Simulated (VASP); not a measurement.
# Ti (Fm-3m) in VASP: a series of runs

The runs below take Ti through single point, relaxation of cell and atoms, with PBEsol.

All numbers are computed with VASP 6.6.1; they aren't measurements. Logs are shortened: lines on timing, memory, paths and dates and some standing lists are left out, and cuts for length are marked.

## Step 1: The cell of the first run

It takes space group Fm-3m (No. 225, cubic). Conventional cell: a = 4.061 Å, b = 4.061 Å, c = 4.061 Å, α = 90.00°, β = 90.00°, γ = 90.00°. Ti (site symmetry m-3m) has 12 Ti at 2.87 Å within 3.8 Å.

This isn't the form of Ti at room conditions, which is hcp.

## Step 2: Single point, PBEsol

Contents of INCAR:

```
SYSTEM = Ti
PREC = Accurate
ENCUT = 500
EDIFF = 1E-6
ISMEAR = -1
SIGMA = 0.1
LREAL = .FALSE.
LASPH = .TRUE.
NELM = 120
ALGO = Normal
ISIF = 2
LWAVE = .FALSE.
LCHARG = .TRUE.
GGA = PS
LELF = .TRUE.
LVHAR = .TRUE.
NBANDS = 12
GGA_COMPAT = .FALSE.
```

Contents of KPOINTS:

```
regular mesh
0
G
  9 9 9
  0 0 0
```

Contents of POSCAR:

```
Ti
1.0
    0.0000000000      2.0302963705      2.0302963705
    2.0302963705      0.0000000000      2.0302963705
    2.0302963705      2.0302963705      0.0000000000
Ti
1
Direct
    0.0000000000      0.0000000000      0.0000000000
```

Potentials or basis: VASP PAW PBE potentials, release 64 (Ti_sv).

Started as:

```
$ cat potpaw_PBE.64/Ti_sv/POTCAR > POTCAR
$ mpirun -np 1 vasp_std > vasp.out
```

OUTCAR:

```text
SYSTEM = Ti
   PREC = Accurate
   ENCUT = 500
   EDIFF = 1E-6
   ISMEAR = -1
   LREAL = .FALSE.
   LASPH = .TRUE.
   NELM = 120
   ISIF = 2
   GGA = PS

 ion  position               nearest neighbor table
   1  0.000  0.000  0.000-

  LATTYP: Found a face centered cubic cell.
 ALAT       =     4.0605927410

  Lattice vectors:

 A1 = (   0.0000000000,   2.0302963705,   2.0302963705)
 A2 = (   2.0302963705,   0.0000000000,   2.0302963705)
 A3 = (   2.0302963705,   2.0302963705,   0.0000000000)

Analysis of symmetry for initial positions (statically):
=====================================================================
 Subroutine PRICEL returns:
 Original cell was already a primitive cell.

 Routine SETGRP: Setting up the symmetry group for a
 face centered cubic supercell.

 Subroutine GETGRP returns: Found 48 space group operations
 (whereof 48 operations were pure point group operations)
 out of a pool of 48 trial point group operations.

The static configuration has the point symmetry O_h .

Analysis of symmetry for dynamics (positions and initial velocities):
=====================================================================
 Subroutine PRICEL returns:
 Original cell was already a primitive cell.

 Routine SETGRP: Setting up the symmetry group for a
 face centered cubic supercell.

 Subroutine GETGRP returns: Found 48 space group operations
 (whereof 48 operations were pure point group operations)
 out of a pool of 48 trial point group operations.

The dynamic configuration has the point symmetry O_h .

 Subroutine INISYM returns: Found 48 space group operations
 (whereof 48 operations are pure point group operations),
 and found     1 'primitive' translations

----------------------------------------------------------------------------------------

                                     Primitive cell

  volume of cell :      16.7382

  direct lattice vectors                    reciprocal lattice vectors
     0.000000000  2.030296370  2.030296370    -0.246269465  0.246269465  0.246269465
     2.030296370  0.000000000  2.030296370     0.246269465 -0.246269465  0.246269465
     2.030296370  2.030296370  0.000000000     0.246269465  0.246269465 -0.246269465

  length of vectors
     2.871272663  2.871272663  2.871272663     0.426551225  0.426551225  0.426551225

  position of ions in fractional coordinates (direct lattice)
     0.000000000  0.000000000  0.000000000

  ion indices of the primitive-cell ions
   primitive index   ion index
                 1           1

[... 79 lines left out ...]
   POTIM  = 0.5000    time-step for ionic-motion
   TEBEG  =    0.0;   TEEND  =   0.0 temperature during run
   PSTRESS=    0.0 pullay stress
   NELECT =      12.0000    total number of electrons
   NUPDOWN=      -1.0000    fix difference up-down
   EMIN   =  10.00;   EMAX   =-10.00  energy-range for DOS
   EFERMI =   0.00;   METHOD = LEGACY
   ISMEAR =    -1;   SIGMA  =   0.10  broadening in eV -4-tet -1-fermi 0-gaus
   EFERMI_NEDOS =   21; number of points for ismear=-14 and -15
   IALGO  =     38    algorithm
   IMIX   =      4    mixing-type and parameters
     AMIX     =   0.40;   BMIX     =  1.00
     AMIX_MAG =   1.60;   BMIX_MAG =  1.00
  volume/ion in A,a.u.               =      16.74       112.95
  Fermi-wavevector in a.u.,A,eV,Ry     =   1.465208  2.768841 29.209438  2.146833
  Thomas-Fermi vector in A             =   2.581092
   LORBIT       =      0    0 simple, 1 ext, 2 COOP (PROOUT), +10 PAW based schemes
   GGA     = PS    functional components
   LHFCALC =     F    Hartree Fock is set to
   AEXX    =    0.0000 exact exchange contribution
   IVDW    =     0    specifies the selected vdW correction
   LEPSILON=     F    determine dielectric tensor
   LRPA    =     F    only Hartree local field effects (RPA)
 non-spin polarized calculation
  energy-cutoff  :      500.00
  volume of cell :       16.74
 maximum number of plane-waves:       440
 NGX is ok and might be reduce to    24

 number of electron      12.0000002 magnetization

 Free energy of the ion-electron system (eV)
  ---------------------------------------------------
  ext. energy  EPLUGINS =         0.00000000
  ---------------------------------------------------
  free energy    TOTEN  =        -8.30936268 eV

  energy without entropy =       -8.25328355  energy(sigma->0) =       -8.28132311

 E-fermi :   8.4971     XC(G=0): -11.8140

 val. band max:        8.4888969847   @ k =  -0.3333   0.3333   0.1111
 cond. band min:       8.5073614157   @ k =   0.3333   0.0000   0.0000
 fundamental gap:      0.0184644310
 Fermi energy:         8.4971409554

 k-point     1 :       0.0000    0.0000    0.0000
  band No.  band energies     occupation
      1     -47.9270      2.00000
      2     -23.8349      2.00000
      3     -23.8349      2.00000
      4     -23.8349      2.00000
      5       2.3061      2.00000
      6       9.3883      0.00027
      7       9.3883      0.00027
      8       9.3883      0.00027
      9      11.0963      0.00000
     10      11.0963      0.00000
     11      23.9638      0.00000
     12      28.5773      0.00000
[... 331 lines left out ...]
 k-point    24 :       0.4444    0.4444    0.0000
  band No.  band energies     occupation
      1     -47.7412      2.00000
      2     -24.5269      2.00000
      3     -24.0942      2.00000
      4     -24.0942      2.00000
      5       5.7935      2.00000
      6       6.7406      2.00000
      7      11.1420      0.00000
      8      12.1863      0.00000
      9      12.3797      0.00000
     10      12.3797      0.00000
     11      19.9934      0.00000
     12      20.8745      0.00000

 [... further k-points ...]

------------------------ aborting loop because EDIFF is reached ----------------------------------------

  FORCE on cell =-STRESS in cart. coord.  units (eV):
  Direction    XX          YY          ZZ          XY          YZ          ZX
  --------------------------------------------------------------------------------------
  -------------------------------------------------------------------------------------
  Total       -0.0309473     -0.0309473     -0.0309473      0.0000000     -0.0000000      0.0000000
  in kB       -2.9622736     -2.9622736     -2.9622736      0.0000000     -0.0000000      0.0000000
  external PRESSURE =      -2.9622736 kB  Pullay stress =       0.0000000 kB

 VOLUME and BASIS-vectors are now :
 -----------------------------------------------------------------------------
  energy-cutoff  :      500.00
  volume of cell :       16.74
      direct lattice vectors                 reciprocal lattice vectors
     0.000000000  2.030296370  2.030296370    -0.246269465  0.246269465  0.246269465
     2.030296370  0.000000000  2.030296370     0.246269465 -0.246269465  0.246269465
     2.030296370  2.030296370  0.000000000     0.246269465  0.246269465 -0.246269465

 POSITION                                       TOTAL-FORCE (eV/Angst)
 -----------------------------------------------------------------------------------
      0.00000      0.00000      0.00000         0.000000     -0.000000     -0.000000
 -----------------------------------------------------------------------------------
    total drift:                                0.000000      0.000000     -0.000000

  FREE ENERGIE OF THE ION-ELECTRON SYSTEM (eV)
  ---------------------------------------------------
  free  energy   TOTEN  =        -8.3093626765 eV

  energy  without entropy=       -8.2532835495  energy(sigma->0) =       -8.28132311
```

stdout:

```text
POSCAR found type information on POSCAR Ti
 POSCAR found :  1 types and       1 ions
 scaLAPACK will be used
 -----------------------------------------------------------------------------
|                                                                             |
|                                                                             |
|     You enforced a specific xc type in the INCAR file but a different       |
|     I HOPE YOU KNOW WHAT YOU ARE DOING!                                     |
|                                                                             |
 -----------------------------------------------------------------------------

 LDA part: xc-table for (Slater+PW92), standard interpolation
 POSCAR, INCAR and KPOINTS ok, starting setup
 FFT: planning ... GRIDC
 FFT: planning ... GRID_SOFT
 FFT: planning ... GRID
 WAVECAR not read
 entering main loop
```

Wall time 8.5 s (1 thread of Intel Xeon Platinum 8488C (Sapphire Rapids), shared host); peak memory 0.13 GiB.

What came out:

| Property | Result |
| --- | --- |
| Free energy | -8.3094 eV |
| Pressure | -0.3 GPa |
| Band gap on the k mesh | zero (bands 6 and 7 overlap by 1.33 eV) |

Levels at points of the mesh, in eV from the Fermi level:
| k point | band 2 | band 3 | band 4 | band 5 | band 6 | band 7 | band 8 | band 9 | band 10 | band 11 |
| --- | --- | --- | --- | --- | --- | --- | --- | --- | --- | --- |
| (0.00, 0.00, 0.00) | -32.33 | -32.33 | -32.33 | -6.19 | 0.89 | 0.89 | 0.89 | 2.60 | 2.60 | 15.47 |

Caveat: the PAW data sets were made with another functional, which shifts forces and pressure a little.

## Step 3: Relaxation of cell and atoms, PBEsol

This run uses another cell than the first one, of 17.61 Å³/atom.

Contents of INCAR:

```
SYSTEM = Ti
ALGO = Normal
EDIFF = 1E-7
EDIFFG = -0.02
ENCUT = 500
GGA = PS
GGA_COMPAT = .False.
IBRION = 2
ISIF = 3
ISMEAR = -1
LASPH = .True.
LCHARG = .False.
LREAL = .False.
LWAVE = .False.
NELM = 120
NELMIN = 4
NSW = 80
PREC = Accurate
SIGMA = 0.1
```

Contents of KPOINTS:

```
k-points
0
Gamma
  9 9 9
  0 0 0
```

Contents of POSCAR:

```
Ti
1.0
    0.0000000000      2.0650000000      2.0650000000
    2.0650000000      0.0000000000      2.0650000000
    2.0650000000      2.0650000000      0.0000000000
Ti
1
Direct
    0.0000000000      0.0000000000      0.0000000000
```

Potentials or basis: VASP PAW PBE potentials, release 64 (Ti_sv).

Started as:

```
$ cat potpaw_PBE.64/Ti_sv/POTCAR > POTCAR
$ mpirun -np 1 vasp_std > vasp.out
```

Wall time 21 s (1 thread of Intel Xeon Platinum 8488C (Sapphire Rapids), shared host); peak memory 0.14 GiB.

Results (log left out):

```
Free energy                           : -8.3099 eV
Relaxed volume                        : 16.70 Å³/atom
Relaxed cell                          : a = 2.869 Å, b = 2.869 Å, c = 2.869 Å, α = 60.00°, β = 60.00°, γ = 60.00°
Space group after relaxing (to 0.1 Å) : Fm-3m (No. 225)
Energy gained by relaxing             : 16.4 meV/atom
Ionic steps                           : 3
Pressure after relaxing               : 0.0 GPa
Band gap on the k mesh                : zero (bands 6 and 7 overlap by 1.34 eV)
```

Step by step:
| step | energy change (eV) | largest force (eV/Å) | pressure (GPa) | volume (Å³) |
| --- | --- | --- | --- | --- |
| 1 | 0.0000 | 0.0000 | -5.56 | 17.61 |
| 2 | -0.0083 | 0.0000 | 4.49 | 16.10 |
| 3 | -0.0164 | 0.0000 | -0.01 | 16.70 |

Final structure:
```xyz
1
Lattice="0.0000 2.0288 2.0288 2.0288 0.0000 2.0288 2.0288 2.0288 0.0000" Properties=species:S:1:pos:R:3 pbc="T T T"
Ti    0.0000    0.0000    0.0000
```

Levels at points of the mesh, in eV from the Fermi level:
```csv
k point,band 3,band 4,band 5,band 6,band 7,band 8,band 9,band 10
"(0.00, 0.00, 0.00)",-32.33,-32.33,-6.20,0.89,0.89,0.89,2.61,2.61
```

Caveat: the PAW data sets were made with another functional, which shifts forces and pressure a little.
